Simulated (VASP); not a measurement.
# AlNi3 (Pm-3m) in VASP: single point with PBE

Aim: the single point of AlNi3 with PBE.

Program: VASP 6.6.1. These are calculated values, not measurements. Logs are shortened: lines on timing, memory, paths and dates and some standing lists are left out, and cuts for length are marked.

## (1) The cell of the first run

Symmetry: Pm-3m, No. 221, cubic system. Conventional cell: a = 3.797 Å, b = 3.797 Å, c = 3.797 Å, α = 90.00°, β = 90.00°, γ = 90.00°. Within 3.5 Å of Al (site symmetry m-3m) lie 12 Ni at 2.68 Å. Within 3.5 Å of Ni (site symmetry 4/mmm) lie 4 Al at 2.68 Å and 8 Ni at 2.68 Å.

## (2) Single point, PBE, collinear spin, ferromagnetic start (Pd replaced by Ni, lengths x 0.950, strained)

INCAR reads:

```
ALGO = Fast
EDIFF = 1E-6
ENCUT = 520
GGA = PE
ISIF = 2
ISMEAR = 0
ISPIN = 2
LASPH = True
LCHARG = False
LMAXMIX = 4
LORBIT = 11
LREAL = False
LWAVE = False
MAGMOM = 0 0.33 0.33 0.33
NBANDS = 28
NELM = 150
PREC = Accurate
SIGMA = 0.1
```

KPOINTS reads:

```
k-points
0
Gamma
  12 12 12
```

POSCAR reads:

```
AlNi3
1.0
    3.7970507708      0.0000000000      0.0000000000
    0.0000000000      3.7970507708      0.0000000000
    0.0000000000      0.0000000000      3.7970507708
Al Ni
1 3
Direct
    0.0000000000      0.0000000000      0.0000000000
    0.0000000000      0.5000000000      0.5000000000
    0.5000000000      0.0000000000      0.5000000000
    0.5000000000      0.5000000000      0.0000000000
```

Potentials or basis: VASP PAW PBE potentials, release 64 (Al, Ni).

Run with:

```bash
cat potpaw_PBE.64/Al/POTCAR potpaw_PBE.64/Ni/POTCAR > POTCAR
mpirun -np 1 vasp_std > vasp.out
```

OUTCAR:

```text
EDIFF = 1E-6
   ENCUT = 520
   GGA = PE
   ISIF = 2
   ISMEAR = 0
   ISPIN = 2
   LASPH = True
   LORBIT = 11
   LREAL = False
   NELM = 150
   PREC = Accurate

 ion  position               nearest neighbor table
   1  0.000  0.000  0.000-   2 2.68   3 2.68   4 2.68   2 2.68   3 2.68   2 2.68   4 2.68   2 2.68
                             3 2.68   4 2.68   3 2.68   4 2.68
   2  0.000  0.500  0.500-   1 2.68   3 2.68   4 2.68   1 2.68   4 2.68   1 2.68   3 2.68   1 2.68
                             3 2.68   4 2.68   4 2.68   3 2.68
   3  0.500  0.000  0.500-   1 2.68   2 2.68   4 2.68   1 2.68   4 2.68   2 2.68   4 2.68   4 2.68
                             1 2.68   2 2.68   1 2.68   2 2.68
   4  0.500  0.500  0.000-   1 2.68   2 2.68   3 2.68   2 2.68   3 2.68   1 2.68   3 2.68   3 2.68
                             1 2.68   2 2.68   2 2.68   1 2.68

  LATTYP: Found a simple cubic cell.
 ALAT       =     3.7970507708

  Lattice vectors:

 A1 = (   3.7970507708,   0.0000000000,   0.0000000000)
 A2 = (   0.0000000000,   3.7970507708,   0.0000000000)
 A3 = (   0.0000000000,   0.0000000000,   3.7970507708)

Analysis of symmetry for initial positions (statically):
=====================================================================
 Subroutine PRICEL returns:
 Original cell was already a primitive cell.

 Routine SETGRP: Setting up the symmetry group for a
 simple cubic supercell.

 Subroutine GETGRP returns: Found 48 space group operations
 (whereof 48 operations were pure point group operations)
 out of a pool of 48 trial point group operations.

The static configuration has the point symmetry O_h .

Analysis of symmetry for dynamics (positions and initial velocities):
=====================================================================
 Subroutine PRICEL returns:
 Original cell was already a primitive cell.

 Routine SETGRP: Setting up the symmetry group for a
 simple cubic supercell.

 Subroutine GETGRP returns: Found 48 space group operations
 (whereof 48 operations were pure point group operations)
 out of a pool of 48 trial point group operations.

The dynamic configuration has the point symmetry O_h .

Analysis of structural, dynamic, and magnetic symmetry:
=====================================================================
 Subroutine PRICEL returns:
 Original cell was already a primitive cell.

 Routine SETGRP: Setting up the symmetry group for a
 simple cubic supercell.

 Subroutine GETGRP returns: Found 48 space group operations
 (whereof 48 operations were pure point group operations)
 out of a pool of 48 trial point group operations.

The overall configuration has the point symmetry O_h .

 Subroutine INISYM returns: Found 48 space group operations
 (whereof 48 operations are pure point group operations),
 and found     1 'primitive' translations

----------------------------------------------------------------------------------------

                                     Primitive cell

  volume of cell :      54.7443

  direct lattice vectors                    reciprocal lattice vectors
     3.797050771  0.000000000  0.000000000     0.263362294  0.000000000  0.000000000
     0.000000000  3.797050771  0.000000000     0.000000000  0.263362294  0.000000000
     0.000000000  0.000000000  3.797050771     0.000000000  0.000000000  0.263362294

  length of vectors
     3.797050771  3.797050771  3.797050771     0.263362294  0.263362294  0.263362294

  position of ions in fractional coordinates (direct lattice)
     0.000000000  0.000000000  0.000000000
     0.000000000  0.500000000  0.500000000
     0.500000000  0.000000000  0.500000000
     0.500000000  0.500000000  0.000000000

  ion indices of the primitive-cell ions
   primitive index   ion index
                 1           1
                 2           2
                 3           3
                 4           4

----------------------------------------------------------------------------------------

 KPOINTS: k-points

Automatic generation of k-mesh.
 Grid dimensions read from file:
 generate k-points for:   12   12   12

 Generating k-lattice:

  Cartesian coordinates                     Fractional coordinates (reciprocal lattice)
     0.021946858  0.000000000  0.000000000     0.083333333  0.000000000  0.000000000
     0.000000000  0.021946858  0.000000000     0.000000000  0.083333333  0.000000000
     0.000000000  0.000000000  0.021946858     0.000000000  0.000000000  0.083333333

  Length of vectors
     0.021946858  0.021946858  0.021946858

  Shift w.r.t. Gamma in fractional coordinates (k-lattice)
     0.000000000  0.000000000  0.000000000

 Subroutine IBZKPT returns following result:
 ===========================================

 Found     84 irreducible k-points:

 Following reciprocal coordinates:
            Coordinates               Weight
  0.000000  0.000000  0.000000      1.000000
  0.083333  0.000000  0.000000      6.000000
  0.166667  0.000000  0.000000      6.000000
  0.250000  0.000000  0.000000      6.000000
  0.333333  0.000000  0.000000      6.000000
  0.416667  0.000000  0.000000      6.000000
[... 16 lines left out ...]
  0.333333  0.333333  0.000000     12.000000
  0.416667  0.333333  0.000000     24.000000
 [... further k-points ...]
   k-points           NKPTS =     84   k-points in BZ     NKDIM =     84   number of bands    NBANDS=     28
   number of dos      NEDOS =    301   number of ions     NIONS =      4
   total plane-waves  NPLWV =  21952
   dimension x,y,z NGX =    28 NGY =   28 NGZ =   28
   dimension x,y,z NGXF=    56 NGYF=   56 NGZF=   56
   ions per type =               1   3
   NGX,Y,Z   is equivalent  to a cutoff of  12.26, 12.26, 12.26 a.u.
   NGXF,Y,Z  is equivalent  to a cutoff of  24.52, 24.52, 24.52 a.u.
 SYSTEM =  unknown system
   PREC   = accura    normal or accurate (medium, high low for compatibility)
   ISTART =      0    job   : 0-new  1-cont  2-samecut
   ICHARG =      2    charge: 1-file 2-atom 10-const
   ISPIN  =      2    spin polarized calculation?
   LNONCOLLINEAR =      F non collinear calculations
   LSORBIT =      F    spin-orbit coupling
   LASPH  =      T    aspherical Exc in radial PAW
   ENCUT  =  520.0 eV  38.22 Ry    6.18 a.u.   7.06  7.06  7.06*2*pi/ulx,y,z
   NELM   =    150;   NELMIN=  2; NELMDL= -5     # of ELM steps
   EDIFF  = 0.1E-05   stopping-criterion for ELM
   LREAL  =      F    real-space projection
   EDIFFG = 0.1E-04   stopping-criterion for IOM
   NSW    =      0    number of steps for IOM
   IBRION =     -1    ionic relax: 0-MD 1-quasi-New 2-CG
   NFREE  =      0    steps in history (QN), initial steepest desc. (CG)
   ISIF   =      2    stress and relaxation
   ISYM   =      2    0-nonsym 1-usesym 2-fastsym
   POTIM  = 0.5000    time-step for ionic-motion
   TEBEG  =    0.0;   TEEND  =   0.0 temperature during run
   PSTRESS=    0.0 pullay stress
   NELECT =      33.0000    total number of electrons
   NUPDOWN=      -1.0000    fix difference up-down
   EMIN   =  10.00;   EMAX   =-10.00  energy-range for DOS
   EFERMI =   0.00;   METHOD = LEGACY
   ISMEAR =     0;   SIGMA  =   0.10  broadening in eV -4-tet -1-fermi 0-gaus
   EFERMI_NEDOS =   21; number of points for ismear=-14 and -15
   IALGO  =     68    algorithm
   IMIX   =      4    mixing-type and parameters
     AMIX     =   0.40;   BMIX     =  1.00
     AMIX_MAG =   1.60;   BMIX_MAG =  1.00
  volume/ion in A,a.u.               =      13.69        92.36
  Fermi-wavevector in a.u.,A,eV,Ry     =   1.382929  2.613356 26.021025  1.912491
  Thomas-Fermi vector in A             =   2.507574
   LORBIT       =     11    0 simple, 1 ext, 2 COOP (PROOUT), +10 PAW based schemes
   GGA     = PE    functional components
   LHFCALC =     F    Hartree Fock is set to
   AEXX    =    0.0000 exact exchange contribution
   IVDW    =     0    specifies the selected vdW correction
   LEPSILON=     F    determine dielectric tensor
   LRPA    =     F    only Hartree local field effects (RPA)
 spin polarized calculation
 RMM-DIIS sequential band-by-band and
 Gauss-broadening in eV      SIGMA  =   0.10
  energy-cutoff  :      520.00
  volume of cell :       54.74
 maximum number of plane-waves:      1498
   NGX = 15   NGY = 15   NGZ = 15

 number of electron      33.0000046 magnetization       0.7793145

 Free energy of the ion-electron system (eV)
  ---------------------------------------------------
  ext. energy  EPLUGINS =         0.00000000
  ---------------------------------------------------
  free energy    TOTEN  =       -21.14521365 eV

  energy without entropy =      -21.12480520  energy(sigma->0) =      -21.13500942

 E-fermi :   7.1554     XC(G=0): -11.6850

 val. band max:        7.1498660129   @ k =   0.3333   0.3333   0.1667
 cond. band min:       7.1573820088   @ k =   0.5000   0.5000   0.3333
 fundamental gap:      0.0075159959
 Fermi energy:         7.1554222456

 spin component 1

 k-point     1 :       0.0000    0.0000    0.0000
  band No.  band energies     occupation
      1      -1.5757      1.00000
      2       3.8004      1.00000
      3       4.3479      1.00000
      4       4.3479      1.00000
      5       4.5903      1.00000
      6       4.5903      1.00000
[... 733 lines left out ...]
     27      18.9443      0.00000
     28      19.2490      0.00000

 [... further k-points ...]

 spin component 2

 k-point     1 :       0.0000    0.0000    0.0000
  band No.  band energies     occupation
      1      -1.6157      1.00000
      2       3.8893      1.00000
      3       4.5232      1.00000
      4       4.5232      1.00000
      5       4.9156      1.00000
      6       4.9156      1.00000
[... 733 lines left out ...]
     27      18.9410      0.00000
     28      19.2376      0.00000

 [... further k-points ...]

------------------------ aborting loop because EDIFF is reached ----------------------------------------

  FORCE on cell =-STRESS in cart. coord.  units (eV):
  Direction    XX          YY          ZZ          XY          YZ          ZX
  --------------------------------------------------------------------------------------
  -------------------------------------------------------------------------------------
  Total       -7.4696298     -7.4696298     -7.4696298      0.0000000      0.0000000      0.0000000
  in kB     -218.6102142   -218.6102142   -218.6102142      0.0000000      0.0000000      0.0000000
  external PRESSURE =    -218.6102142 kB  Pullay stress =       0.0000000 kB

 VOLUME and BASIS-vectors are now :
 -----------------------------------------------------------------------------
  energy-cutoff  :      520.00
  volume of cell :       54.74
      direct lattice vectors                 reciprocal lattice vectors
     3.797050771  0.000000000  0.000000000     0.263362294  0.000000000  0.000000000
     0.000000000  3.797050771  0.000000000     0.000000000  0.263362294  0.000000000
     0.000000000  0.000000000  3.797050771     0.000000000  0.000000000  0.263362294

 POSITION                                       TOTAL-FORCE (eV/Angst)
 -----------------------------------------------------------------------------------
      0.00000      0.00000      0.00000         0.000000      0.000000      0.000000
      0.00000      1.89853      1.89853         0.000000      0.000000      0.000000
      1.89853      0.00000      1.89853         0.000000      0.000000      0.000000
      1.89853      1.89853      0.00000         0.000000      0.000000      0.000000
 -----------------------------------------------------------------------------------
    total drift:                                0.000000      0.000000      0.000000

  FREE ENERGIE OF THE ION-ELECTRON SYSTEM (eV)
  ---------------------------------------------------
  free  energy   TOTEN  =       -21.1452136492 eV

  energy  without entropy=      -21.1248051979  energy(sigma->0) =      -21.13500942

 total charge

# of ion       s       p       d       tot
------------------------------------------
    1        0.396   0.321   0.000   0.717
    2        0.419   0.366   8.318   9.103
    3        0.419   0.366   8.318   9.103
    4        0.419   0.366   8.318   9.103
--------------------------------------------------
tot          1.654   1.419  24.954  28.026

 magnetization (x)

# of ion       s       p       d       tot
------------------------------------------
    1       -0.000  -0.009   0.000  -0.009
    2       -0.004  -0.010   0.302   0.288
    3       -0.004  -0.010   0.302   0.288
    4       -0.004  -0.010   0.302   0.288
--------------------------------------------------
tot         -0.011  -0.038   0.905   0.856
```

Wall time 92 s (1 thread of Intel Xeon 6975P-C (Granite Rapids), shared host); peak memory 0.3 GiB.

What came out:

```yaml
Free_energy: -21.1452 eV
Pressure: -21.9 GPa
Net_moment: 0.78 μB per cell
Site_moments: Al -0.01; Ni +0.29 μB
Valence_electrons_inside_the_program's_atomic_spheres: Al 0.72; Ni 9.10
```

Caveat: the cell differs from its parent crystal (Pd replaced by Ni, lengths x 0.950, strained).
